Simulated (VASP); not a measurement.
A run of VASP 6.6.1 is set up as follows.

The input INCAR:

```
  PREC = Accurate
  ENCUT = 520
  EDIFF = 1E-6
  ISMEAR = 0
  SIGMA = 0.1
  LREAL = F
  LASPH = T
  NELM = 60
  ALGO = Fast
  ISIF = 2
  LWAVE = F
  LCHARG = T
  GGA = PE
  LELF = T
  LVHAR = T
  NBANDS = 20
```

File KPOINTS:

```
regular mesh
0
Gamma
  6 6 6
```

POSCAR

```
Tl
1.0
    1.8062628350      1.0428463340      5.4934112692
   -1.8062628350      1.0428463340      5.4934112692
    0.0000000000     -2.0856926680      5.4934112692
Tl
2
Direct
    0.2500558384      0.2500558384      0.2500558384
    0.7499441616      0.7499441616      0.7499441616
```

Potentials or basis: VASP PAW PBE potentials, release 64 (Tl_d).

The run is started by

```sh
$ cat potpaw_PBE.64/Tl_d/POTCAR > POTCAR
$ mpirun -np 1 vasp_std > vasp.out
```

**Question.** What does it give for the pressure?

**Answer.** 0.1 GPa.

**Question.** What does it give for the band gap on the k mesh?

**Answer.** Zero (bands 13 and 14 overlap by 5.33 eV).

Forces on the atoms (eV/Å):
```
Tl   0.000  0.000 -0.005
Tl   0.000  0.000  0.005
```

Caveat: spin-orbit coupling is left out, which moves the levels of the heavy elements.

Cost: the PBE single point behind this (2 atoms in its input) needed 34 s of wall time on one MPI rank of Intel Xeon 6975P-C (Granite Rapids). The host was shared with other jobs.
